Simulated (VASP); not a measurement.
Wanted: the native input for a VASP 6.6.1 run.

```yaml
Task: single point
Functional: PBEsol
Potentials_or_basis: VASP PAW PBE potentials, release 64 (Co)
Cutoff: 600 eV
k_mesh: 18 × 18 × 10
Occupations: fermi-dirac, width 0.08 eV
Spin: collinear spin, ferromagnetic start
Starting_moments: "[1.6, 1.6] μB"
Dipole_correction: no
Further_INCAR_settings: ALGO = Normal; EDIFF = 1e-06; NBANDS = 20
```

The structure of Co lies in POSCAR:

```
Co
1.0
    2.4561428268      0.0000000000      0.0000000000
   -1.2280714134      2.1270820833      0.0000000000
    0.0000000000      0.0000000000      3.9715326515
Co
2
Direct
    0.3333333333      0.6666666667      0.2500000000
    0.6666666667      0.3333333333      0.7500000000
```

These files were run (other wordings do the same):

INCAR

```
  PREC = Accurate
  ENCUT = 600
  EDIFF = 1E-6
  ISMEAR = -1
  SIGMA = 0.08
  LREAL = F
  LASPH = T
  NELM = 200
  ALGO = Normal
  ISIF = 2
  LWAVE = F
  LCHARG = F
  ISPIN = 2
  MAGMOM = 1.6 1.6
  LORBIT = 11
  LMAXMIX = 4
  GGA = PS
  NBANDS = 20
  GGA_COMPAT = F
```

KPOINTS

```
regular mesh
0
Gamma
  18 18 10
```

Potentials or basis: VASP PAW PBE potentials, release 64 (Co).

Command:

```sh
$ cat potpaw_PBE.64/Co/POTCAR > POTCAR
$ mpirun -np 1 vasp_std > vasp.out
```

It gave:

* Pressure: -1.0 GPa
* Net moment: 3.13 μB per cell
* Site moments: Co +1.57 μB
* Valence electrons inside the program's atomic spheres: Co 8.36

Caveat: the PAW data sets were made with another functional, which shifts forces and pressure a little.

Wall time 4 min on 1 thread of Oxide Virtual Turin-like Processor, on a shared host, peak memory 0.23 GiB.
